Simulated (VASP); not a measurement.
A run of VASP 6.6.1 is set up as follows.

File INCAR:

```
SYSTEM = PtS2
  ALGO = Normal
  EDIFF = 1E-6
  ENCUT = 500
  GGA = PS
  GGA_COMPAT = .FALSE.
  ISIF = 2
  ISMEAR = 0
  LASPH = .TRUE.
  LCHARG = .FALSE.
  LREAL = .FALSE.
  LWAVE = .FALSE.
  NBANDS = 18
  NELM = 120
  PREC = Accurate
  SIGMA = 0.01
```

KPOINTS

```
k-points
0
G
  6 6 4
  0 0 0
```

POSCAR

```
PtS2
1.0
    3.5714728262     -0.0000000029      0.0000000000
   -1.7857364106      3.0929861979      0.0000000000
    0.0000000000      0.0000000000      4.7691430944
Pt S
1 2
Direct
    0.0000000000      0.0000000000      0.0000000000
    0.6666666667      0.3333333333      0.7490447483
    0.3333333333      0.6666666667      0.2509552517
```

Potentials or basis: VASP PAW PBE potentials, release 64 (Pt, S).

Command:

```sh
$ cat potpaw_PBE.64/Pt/POTCAR potpaw_PBE.64/S/POTCAR > POTCAR
$ mpirun -np 1 vasp_std > vasp.out
```

Question: Predict the band gap on the k mesh.

Answer: 0.25 eV (least direct gap 1.11 eV).

Question: Estimate the largest force.

Answer: 0.044 eV/Å.

Question: Estimate the pressure.

Answer: -0.2 GPa.

Stress tensor (GPa, compression positive):
```
-0.34  0.00  0.00
 0.00 -0.34  0.00
 0.00  0.00  0.06
```

Caveat: the PAW data sets were made with another functional, which shifts forces and pressure a little; spin-orbit coupling is left out, which moves the levels of the heavy elements. A k mesh can miss the band edges.

Timing: the PBEsol single point behind this (3 atoms in its input) took 18 s of wall time on one MPI rank of Intel Xeon 8481C. The host was shared, so the time is rough.
